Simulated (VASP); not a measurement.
A run of VASP 6.6.1:

The input INCAR:

```
PREC = Accurate
ENCUT = 500
EDIFF = 1E-6
ISMEAR = 0
SIGMA = 0.1
LREAL = False
LASPH = True
NELM = 120
ALGO = Normal
ISIF = 2
LWAVE = False
LCHARG = False
GGA = PS
NBANDS = 10
GGA_COMPAT = False
```

The input KPOINTS:

```
Automatic mesh
0
Gamma
  8 8 8
```

File POSCAR:

```
K
1.0
   -2.6519418901      2.6519418901      2.4956187062
    2.6519418901     -2.6519418901      2.4956187062
    2.6519418901      2.6519418901     -2.4956187062
K
1
Direct
    0.0000000000      0.0000000000      0.0000000000
```

Potentials or basis: VASP PAW PBE potentials, release 64 (K_sv).

Run with:

```sh
$ cat potpaw_PBE.64/K_sv/POTCAR > POTCAR
$ mpirun -np 1 vasp_std > vasp.out
```

Hardware: 1 thread of AMD EPYC 7R13 Processor (Zen 3), on a shared host.

Task: How long does it take, and how much memory?

Result: It took 44 s on 1 thread of AMD EPYC 7R13 Processor (Zen 3), with other jobs on the host, peak memory 0.18 GiB. Counts: scf iterations 11, k points 59.
